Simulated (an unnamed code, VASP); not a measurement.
SiGe: VASP beside the unnamed code

File POSCAR:

```
SiGe
1.0
    4.0236304259      0.0000000000      0.0000000000
   -2.0118152130      3.4845661643      0.0000000000
    0.0000000000      0.0000000000      6.6412453646
Ge Si
2 2
Direct
    0.3333333333      0.6666666667      0.0001956519
    0.6666666667      0.3333333333      0.5001956519
    0.3333333333      0.6666666667      0.3748043481
    0.6666666667      0.3333333333      0.8748043481
```

INCAR.step1

```
SYSTEM = SiGe
  PREC = Accurate
  ENCUT = 520
  ISMEAR = 0
  SIGMA = 0.01
  LREAL = .False.
  LASPH = .True.
  NELM = 80
  NBANDS = 26
  GGA = PE
  ALGO = Normal
  EDIFF = 1E-4
  LWAVE = .True.
  LCHARG = .False.
```

File INCAR.step2:

```
SYSTEM = SiGe
  PREC = Accurate
  ENCUT = 520
  EDIFF = 1E-6
  ISMEAR = 0
  SIGMA = 0.01
  LREAL = .False.
  LASPH = .True.
  NELM = 80
  ALGO = Normal
  ISIF = 2
  LWAVE = .False.
  LCHARG = .False.
  METAGGA = R2SCAN
  LMIXTAU = .True.
  NBANDS = 26
  ISTART = 1
```

Contents of KPOINTS:

```
regular mesh
0
Gamma
  12 12 4
  0 0 0
```

Input for the unnamed code:

```yaml
crystal:
  lattice:
    - [4.0236304259, 0.0, 0.0]
    - [-2.011815213, 3.4845661643, 0.0]
    - [0.0, 0.0, 6.6412453646]
  atoms:
    - { symbol: Ge, position: [0.3333333333, 0.6666666667, 0.0001956519] }
    - { symbol: Ge, position: [0.6666666667, 0.3333333333, 0.5001956519] }
    - { symbol: Si, position: [0.3333333333, 0.6666666667, 0.3748043481] }
    - { symbol: Si, position: [0.6666666667, 0.3333333333, 0.8748043481] }
kpoints:
  mp_grid: { grid: [12, 12, 4] }
  band_path:
    path:
      - [0.0, 0.0, 0.0]
      - [0.5, 0.0, 0.0]
      - [0.3333333333, 0.3333333333, 0.0]
      - [0.0, 0.0, 0.5]
      - [0.5, 0.0, 0.5]
      - [0.3333333333, 0.3333333333, 0.5]
    npoints: 1
hamiltonian:
  xc: r2scan
scf:
  occupations: { method: fixed }
  n_extra_bands: 5
output:
  forces: true
  stress: true
  eigenvalues: true
```

Change from the starting cell: hydrostatic strain +3.0%.

Alike in both runs: task single point; functional r2SCAN; k mesh 12 × 12 × 4; no spin polarisation.

|  | VASP | unnamed code |
| --- | --- | --- |
| version | VASP 6.6.1 | unnamed code |
| potentials or method | VASP PAW PBE potentials, release 64 (Ge_d, Si) | plane waves, PAW |
| plane-wave cutoff (eV) | 520 | 500 |
| occupations | gaussian, width 0.01 eV | fixed |
| valence electrons in the cell | 36 | 36 |

|  | VASP | unnamed code | unnamed code less VASP |
| --- | --- | --- | --- |
| gap on the k mesh at the Fermi level (eV) | 0.50 | 0.51 | +0.006 |
| pressure (GPa) | -6.2 | -6.1 | +0.05 |
| rms of the force components (eV/Å) | 0.006 | 0.003 | -0.0023 |

VASP's potentials were made for PBE, not for r2SCAN. Atom by atom the forces differ by 0.002 eV/Å (rms over components).
